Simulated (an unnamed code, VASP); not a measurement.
**Two plane-wave programs on Mg3Zr**

INCAR

```
SYSTEM = Mg3Zr
ALGO = Normal
EDIFF = 1E-6
ENCUT = 520
GGA = CA
ISIF = 2
ISMEAR = 0
LASPH = .True.
LCHARG = .False.
LREAL = .False.
LWAVE = .False.
NBANDS = 17
NELM = 80
PREC = Accurate
SIGMA = 0.05
```

The input KPOINTS:

```
k-points
0
Gamma
  5 5 5
  0 0 0
```

Contents of POSCAR:

```
Mg3Zr
1.0
   -0.0038404994      3.4615794800      3.4679583929
    3.4725008759     -0.0085927166      3.4727100615
    3.4716361568      3.4654669580     -0.0077278046
Mg Zr
3 1
Direct
    0.0036325400      0.0029724595     -0.0049260851
    0.2552157326      0.2530566214      0.2413037203
    0.7547067636      0.7560349189      0.7463049842
    0.5048550288      0.5077856967      0.4916393748
```

Input for the unnamed code:

```yaml
crystal:
  lattice:
    - [-0.0038404993589237647, 3.461579479978922, 3.4679583929316697]
    - [3.4725008759465728, -0.008592716584289785, 3.4727100615431996]
    - [3.4716361568228296, 3.465466958020867, -0.007727804592970751]
  atoms:
    - { symbol: Mg, position: [0.0036325399574489332, 0.002972459547358631, -0.004926085128483365] }
    - { symbol: Mg, position: [0.25521573258456764, 0.2530566213603921, 0.24130372032223124] }
    - { symbol: Mg, position: [0.754706763568886, 0.7560349189125952, 0.7463049842181101] }
    - { symbol: Zr, position: [0.5048550288036201, 0.5077856966520345, 0.49163937482578274] }
kpoints:
  mp_grid:
    grid: [5, 5, 5]
hamiltonian:
  xc: lda
scf:
  occupations:
    method: gaussian
    width: 0.05
output:
  forces: true
  stress: true
```

Alike in both runs: task single point; functional LDA; k mesh 5 × 5 × 5; occupations gaussian, width 0.05 eV; no spin polarisation.

```csv
,VASP,unnamed code
version,VASP 6.6.1,unnamed code
potentials or method,"VASP PAW LDA potentials, release 64 (Mg, Zr_sv)","plane waves, PAW"
plane-wave cutoff (eV),520,420
valence electrons in the cell,18,42
```

The unnamed code gave:

- pressure (GPa): -1.1
- traceless stress, the component that is largest in VASP (GPa): 0.09
- rms of the force components (eV/Å): 0.042

Problem. Estimate VASP's values.

Solution. Pressure (GPa): -1.5; traceless stress, the component that is largest in VASP (GPa): 0.10; rms of the force components (eV/Å): 0.042.

LDA's correlation is that of Perdew and Zunger in VASP and of Perdew and Wang (1992) in the unnamed code. Atom by atom the forces differ by 0.001 eV/Å (rms over components). VASP's potentials hold 18 valence electrons a cell and the unnamed code's 42, so a difference there can come from the potentials and not from the codes.
